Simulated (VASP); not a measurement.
Input of a VASP 6.6.1 run:

Contents of POSCAR:

```
Mn
1.0
   -4.6815620525      4.6815620525      4.6815620525
    4.6815620525     -4.6815620525      4.6815620525
    4.6815620525      4.6815620525     -4.6815620525
Mn
29
Direct
    0.0000000000      0.0000000000      0.0000000000
    0.3487312452      0.3487312452      0.3487312452
    0.0000000000      0.0000000000      0.6512687548
    0.0000000000      0.6512687548      0.0000000000
    0.6512687548      0.0000000000      0.0000000000
    0.1933164721      0.8073281624      0.8073281624
    0.0000000000      0.3859883097      0.1926718376
    0.0000000000      0.1926718376      0.3859883097
    0.8066835279      0.6140116903      0.6140116903
    0.8073281624      0.1933164721      0.8073281624
    0.3859883097      0.0000000000      0.1926718376
    0.6140116903      0.8066835279      0.6140116903
    0.1926718376      0.0000000000      0.3859883097
    0.8073281624      0.8073281624      0.1933164721
    0.6140116903      0.6140116903      0.8066835279
    0.3859883097      0.1926718376      0.0000000000
    0.1926718376      0.3859883097      0.0000000000
    0.7164200345      0.3161587792      0.3161587792
    0.0000000000      0.4002612553      0.6838412208
    0.0000000000      0.6838412208      0.4002612553
    0.2835799655      0.5997387447      0.5997387447
    0.3161587792      0.7164200345      0.3161587792
    0.4002612553      0.0000000000      0.6838412208
    0.5997387447      0.2835799655      0.5997387447
    0.6838412208      0.0000000000      0.4002612553
    0.3161587792      0.3161587792      0.7164200345
    0.5997387447      0.5997387447      0.2835799655
    0.4002612553      0.6838412208      0.0000000000
    0.6838412208      0.4002612553      0.0000000000
```

File INCAR.step1:

```
SYSTEM = Mn
PREC = Accurate
ENCUT = 520
ISMEAR = 0
SIGMA = 0.05
LREAL = Auto
LASPH = .True.
NELM = 150
ISPIN = 2
MAGMOM = 4.48 4.18 4.18 4.18 4.18 -2.96 -2.96 -2.96 -2.96 -2.96 -2.96 -2.96 -2.96 -2.96 -2.96 -2.96 -2.96 3.64 3.64 3.64 3.64 3.64 3.64 3.64 3.64 3.64 3.64 3.64 3.64
LMAXMIX = 4
NBANDS = 212
GGA = PE
ALGO = Normal
EDIFF = 1E-4
LWAVE = .True.
LCHARG = .False.
LUSENCCL = .False.
```

INCAR.step2

```
SYSTEM = Mn
PREC = Accurate
ENCUT = 520
EDIFF = 1E-6
ISMEAR = 0
SIGMA = 0.05
LREAL = Auto
LASPH = .True.
NELM = 150
ALGO = Normal
ISIF = 2
LWAVE = .False.
LCHARG = .True.
ISPIN = 2
MAGMOM = 4.48 4.18 4.18 4.18 4.18 -2.96 -2.96 -2.96 -2.96 -2.96 -2.96 -2.96 -2.96 -2.96 -2.96 -2.96 -2.96 3.64 3.64 3.64 3.64 3.64 3.64 3.64 3.64 3.64 3.64 3.64 3.64
LORBIT = 11
LMAXMIX = 4
METAGGA = R2SCAN
LMIXTAU = .True.
LELF = .True.
LVHAR = .True.
NBANDS = 212
ISTART = 1
LUSENCCL = .False.
```

KPOINTS

```
Automatic mesh
0
Gamma
  4 4 4
  0 0 0
```

Potentials or basis: VASP PAW PBE potentials, release 64 (Mn_pv).

Launch:

```console
$ cat potpaw_PBE.64/Mn_pv/POTCAR > POTCAR
$ cp INCAR.step1 INCAR
$ mpirun -np 1 vasp_std > vasp.out
$ cp INCAR.step2 INCAR
$ mpirun -np 1 vasp_std > vasp.out
```

(1) Predict the pressure.

(2) Predict the net moment.

(3) Predict the largest force.

Answers

(1) 1.2 GPa.

(2) 18.73 μB per cell.

(3) 0.044 eV/Å.

Caveat: the PAW data sets were made with another functional, which shifts forces and pressure a little.

Time and hardware: the r2SCAN single point behind this (29 atoms in its input) took 41 min on one NVIDIA H100 GPU, with one MPI rank of AMD EPYC 7R13 (Zen 3). The host and GPU were shared with other jobs, which can slow a run.
